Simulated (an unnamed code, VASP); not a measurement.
Two plane-wave programs on BaHgI4

```xyz
6
Lattice="0.0000 5.0578 5.0578 5.0578 0.0000 5.0578 5.0578 5.0578 0.0000" Properties=species:S:1:pos:R:3 pbc="T T T"
Ba    0.0000    0.0000    0.0000
Hg    7.5867    7.5867    7.5867
I     3.7923    6.3234    6.3234
I     3.7923    3.7923    3.7923
I     6.3234    6.3234    3.7923
I     6.3234    3.7923    6.3234
```

Change from the starting cell: species swapped into the SmCu4Ag type (F-43m, No. 216).

Alike in both runs: functional PBE; k mesh 2 × 2 × 2; occupations gaussian, width 0.15 eV; no spin polarisation.

The unnamed code relaxed the structure, and its values are those at the end. VASP's run is a single point on that final structure, the one shown.

```csv
,VASP,unnamed code
version,VASP 6.6.1,unnamed code
potentials or method,"VASP PAW PBE potentials, release 64 (Ba_sv, Hg, I)","scalar-relativistic, plane waves, PAW"
plane-wave cutoff (eV),520,420
valence electrons in the cell,50,98
```

```tsv
	VASP	unnamed code	unnamed code less VASP
gap on the k mesh at the Fermi level (eV)	none	none	-
pressure (GPa)	0.2	0.1	-0.05
rms of the force components (eV/Å)	0.012	0.013	+0.0012
```

A gap of «none» marks a metal or a gap that the smearing closes. VASP's potentials hold 50 valence electrons a cell and the unnamed code's 98, so a difference there can come from the potentials and not from the codes.

The k mesh is coarse, so the values compare programs but aren't converged. Neither program's run includes spin-orbit coupling.

Time and hardware:

|  | unnamed code | VASP |
| --- | --- | --- |
| wall time | 14 s | not given |
| run on | 1 thread | 1 core |
| processor | Arm Neoverse V1 | AMD EPYC 7R43 (Zen 3) |
| launch command | `dft run input.yaml --threads 1 --pin off --max-ram 2560MiB --backend cpu --events-out ev --progress --plain --runs-dir out` | `mpirun -np 1 vasp_std > vasp.out` |

Each run was timed once on a shared host, so it is rough. The unnamed code's time covers its whole relaxation, of 4 steps. The unnamed code was a development build. These times show the scale of the cost.
